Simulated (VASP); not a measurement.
Si6GeO16 (a cell with a defect): single point with PBE

System: Si6GeO16 (a cell with a defect).

```
CELL_PARAMETERS angstrom
0.00000 5.08139 7.09441
5.08139 0.00000 7.09441
5.08139 5.08139 0.00000
ATOMIC_POSITIONS crystal
Si 0.28887 0.22972 0.45630
Si 0.74968 0.74365 0.91980
Si 0.57843 0.19456 0.62972
Si 0.43940 0.82773 0.37155
Si 0.90210 0.31533 0.86930
Si 0.98692 0.03936 0.31183
Ge 0.23692 0.51545 0.97938
O 0.10577 0.27880 0.66578
O 0.56663 0.83601 0.12061
O 0.41149 0.31664 0.82096
O 0.98488 0.85999 0.32029
O 0.43483 0.27961 0.46810
O 0.97876 0.64738 0.93731
O 0.18910 0.96975 0.37727
O 0.78693 0.24036 0.86184
O 0.99391 0.20358 0.08566
O 0.54426 0.60019 0.49412
O 0.44169 0.98358 0.44834
O 0.76520 0.57042 0.86478
O 0.29432 0.67205 0.94879
O 0.77993 0.19017 0.48260
O 0.19957 0.36757 0.24242
O 0.66688 0.94894 0.73201
```

```json
{
 "Program": "VASP 6.6.1",
 "Task": "single point",
 "Functional": "PBE",
 "Potentials or basis": "VASP PAW PBE potentials, release 64 (Si, Ge_d, O)",
 "Cutoff": "520 eV",
 "k mesh": "1 × 1 × 1",
 "Occupations": "fermi-dirac, width 0.01 eV",
 "Spin": "no spin polarisation",
 "Dipole correction": "no",
 "Charge": "-4",
 "Further INCAR settings": "ALGO = Normal; EDIFF = 1e-06; NBANDS = 84; NELECT = 138.0"
}
```

```yaml
Largest_force: 0.157 eV/Å
```

Forces in eV/Å, atoms in the order of the input:
```
Si   0.018 -0.005  0.004
Si   0.000 -0.018  0.009
Si   0.017 -0.002 -0.001
Si   0.036 -0.089  0.078
Si   0.029  0.001  0.137
Si   0.090 -0.001  0.116
Ge  -0.021  0.023  0.023
O    0.023 -0.016 -0.033
O    0.031  0.031 -0.017
O    0.051 -0.004 -0.003
O   -0.075 -0.021 -0.132
O    0.008  0.022 -0.022
O   -0.011  0.050  0.025
O   -0.027 -0.020  0.002
O   -0.019 -0.075 -0.136
O   -0.009 -0.004 -0.012
O   -0.045  0.097 -0.111
O   -0.017 -0.011 -0.042
O   -0.031  0.028 -0.006
O    0.021  0.006  0.020
O   -0.046  0.003  0.039
O   -0.033 -0.018  0.038
O    0.009  0.025  0.023
```

Levels at points of the mesh, in eV from the Fermi level:
| k point | band 65 | band 66 | band 67 | band 68 | band 69 | band 70 | band 71 | band 72 | band 73 | band 74 |
| --- | --- | --- | --- | --- | --- | --- | --- | --- | --- | --- |
| (0.00, 0.00, 0.00) | -0.96 | -0.86 | -0.77 | -0.67 | -0.31 | 2.45 | 4.61 | 5.53 | 5.83 | 6.28 |

It took 99 s on 1 thread of Intel Xeon 8481C, with other jobs on the host, peak memory 0.55 GiB.

Caveat: the k points lie up to 0.98 Å⁻¹ apart, too coarse for converged energies, forces and pressures; the cell carries a net charge on a neutralising background, which shifts energy and pressure; the cell is charged against a uniform background, so pressure and absolute levels hang on convention.
